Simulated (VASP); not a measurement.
Runs of VASP 6.6.1 on Al. The structure is that of space group P6_3/mmc (No. 194), or close to it. The cells are those of the table. This isn't the form of Al at room conditions, which is fcc.

```tsv
cell	gap on the mesh (eV)	pressure (GPa)
a = 2.808, b = 2.808, c = 4.572 Å, angles 90.0, 90.0, 120.0°, 2 atoms	none	2.0
a = 2.738, b = 2.738, c = 4.689 Å, angles 90.0, 90.0, 120.0°, 2 atoms	none	(b)
a = 2.738, b = 2.738, c = 4.806 Å, angles 90.0, 90.0, 120.0°, 2 atoms	none	2.8
a = 2.668, b = 2.668, c = 4.924 Å, angles 90.0, 90.0, 120.0°, 2 atoms	none	(a)
a = 2.808, b = 2.808, c = 4.455 Å, angles 90.0, 90.0, 120.0°, 2 atoms	none	4.8
```

Alike in all rows: task single point; level r2SCAN; potentials or basis VASP PAW PBE potentials, release 64 (Al); no spin polarisation; k mesh 24 × 24 × 14; cutoff (eV) 520; smearing gaussian 0.15 eV.

Fill in the values left out.

(a) 7.2; (b) 5.0.

Caveats: the PAW data sets were made with another functional, which shifts forces and pressure a little; the cell stands under pressure (at least some runs); the stress differs along the axes, from -2 to 5 GPa (at least some runs); the stress differs along the axes, from -2 to 12 GPa (at least some runs).

A gap of «none» marks levels without a gap at the run's occupations.

Timing: 5 timed runs behind this (r2SCAN single point; inputs of 2 atoms) took 5.5 to 8 min of wall time each (median 6.3 min), on one MPI rank of virtual AMD Turin. Launch command: `mpirun -np 1 vasp_std > vasp.out`. The hosts were shared with other jobs.
